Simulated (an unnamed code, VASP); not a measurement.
# Two plane-wave programs on Bi

The input INCAR:

```
PREC = Accurate ; ENCUT = 520
EDIFF = 1E-7 ; ISMEAR = -1
SIGMA = 0.1 ; LREAL = False
LASPH = True ; NELM = 60
ALGO = Normal ; ISIF = 2
LWAVE = False ; LCHARG = True
LELF = True ; LVHAR = True
NBANDS = 14
```

KPOINTS

```
regular mesh
0
Gamma
  13 13 13
```

Contents of POSCAR:

```
Bi
1.0
    0.0000000000      2.4856680029      2.4856680029
    2.4856680029      0.0000000000      2.4856680029
    2.4856680029      2.4856680029      0.0000000000
Bi
1
Direct
    0.0000000000      0.0000000000      0.0000000000
```

Input for the unnamed code:

```yaml
crystal:
  lattice:
    - [0.0, 2.4856680029, 2.4856680029]
    - [2.4856680029, 0.0, 2.4856680029]
    - [2.4856680029, 2.4856680029, 0.0]
  atoms:
    - { symbol: Bi, position: [0.0, 0.0, 0.0] }
hamiltonian:
  xc: lda
  pseudopotentials:
    kind: paw
    paw:
      Bi: "pseudopotentials/Bi.paw"
basis:
  ecutwfc: 420
  fft_grid_basis: typed
kpoints:
  mp_grid: { grid: [13, 13, 13], shift: [0, 0, 0] }
magnetization:
  spin_polarized: false
scf:
  occupations: { method: fermi_dirac, width: 0.1 }
  lower_state_search: "off"
output:
  stress: true
  write_density: true
  write_potential: true
  elf: true
  volumetric_format: npy
```

Alike in both runs: task single point; functional LDA; k mesh 13 × 13 × 13; occupations fermi-dirac, width 0.1 eV; no spin polarisation.

```csv
,VASP,unnamed code
version,VASP 6.6.1,unnamed code
potentials or method,"VASP PAW LDA potentials, release 64 (Bi_d), cutoff 520 eV","plane waves (420 eV) with PAW, scalar-relativistic"
valence electrons in the cell,15,15
```

```tsv
	VASP	unnamed code	unnamed code less VASP
pressure (GPa)	-2.2	-2.2	-0.06
```

LDA's correlation is that of Perdew and Zunger in VASP and of Perdew and Wang (1992) in the unnamed code.

Neither program's run includes spin-orbit coupling.

Run times:

|  | unnamed code | VASP |
| --- | --- | --- |
| wall time | 0.77 s | not given |
| run on | 2 threads | 1 core |
| processor | AMD EPYC 9R45 (Zen 5) | Intel Xeon Platinum 8488C (Sapphire Rapids) |
| launch command | not recorded | `mpirun -np 1 vasp_std > vasp.out` |

Each time is that of a single run on a shared host, so it is rough. A time includes anything else that the run computed. The unnamed code was a development build.
